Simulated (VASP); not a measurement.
Write the native input for VASP 6.6.1 that does the following.

```yaml
Task: single point
Functional: PBEsol
Potentials_or_basis: VASP PAW PBE potentials, release 64 (Cu_sv_GW)
Cutoff: 820 eV
k_mesh: 20 × 20 × 14
Occupations: gaussian, width 0.1 eV
Spin: no spin polarisation
Dipole_correction: no
Further_INCAR_settings: ALGO = Normal; EDIFF = 1e-06; NBANDS = 26
```

The structure of Cu lies in POSCAR:

```
Cu
1.0
    1.7104379417      1.7104379417      0.0000000000
   -1.7104379417      1.7104379417      0.0000000000
    0.0000000000      0.0000000000      3.7538013658
Cu
2
Direct
    0.0000000000      0.0000000000      0.0000000000
    0.5000000000      0.5000000000      0.5000000000
```

This cell differs from its parent crystal: biaxial strain in the a-b plane: -4.0 %, then relaxed in part.

These files were run (other wordings do the same):

INCAR

```
ALGO = Normal
EDIFF = 1E-6
ENCUT = 820
GGA = PS
GGA_COMPAT = False
ISIF = 2
ISMEAR = 0
LASPH = True
LCHARG = False
LREAL = False
LWAVE = False
NBANDS = 26
NELM = 120
PREC = Accurate
SIGMA = 0.1
```

KPOINTS

```
k-points
0
Gamma
  20 20 14
```

Potentials or basis: VASP PAW PBE potentials, release 64 (Cu_sv_GW).

Command:

```sh
$ cat potpaw_PBE.64/Cu_sv_GW/POTCAR > POTCAR
$ mpirun -np 1 vasp_std > vasp.out
```

It gave:

The pressure is 4.5 GPa. The band gap on the k mesh is zero (bands 19 and 20 overlap by 8.38 eV).

Caveat: the cell differs from its parent crystal (biaxial strain in the a-b plane: -4.0 %, then relaxed in part); the stress differs along the axes, from -1 to 7 GPa; the PAW data sets were made with another functional, which shifts forces and pressure a little.

It took 6.1 min on 1 thread of Intel(R) Xeon(R) Platinum 8488C (Sapphire Rapids), with other jobs on the host, peak memory 0.63 GiB.
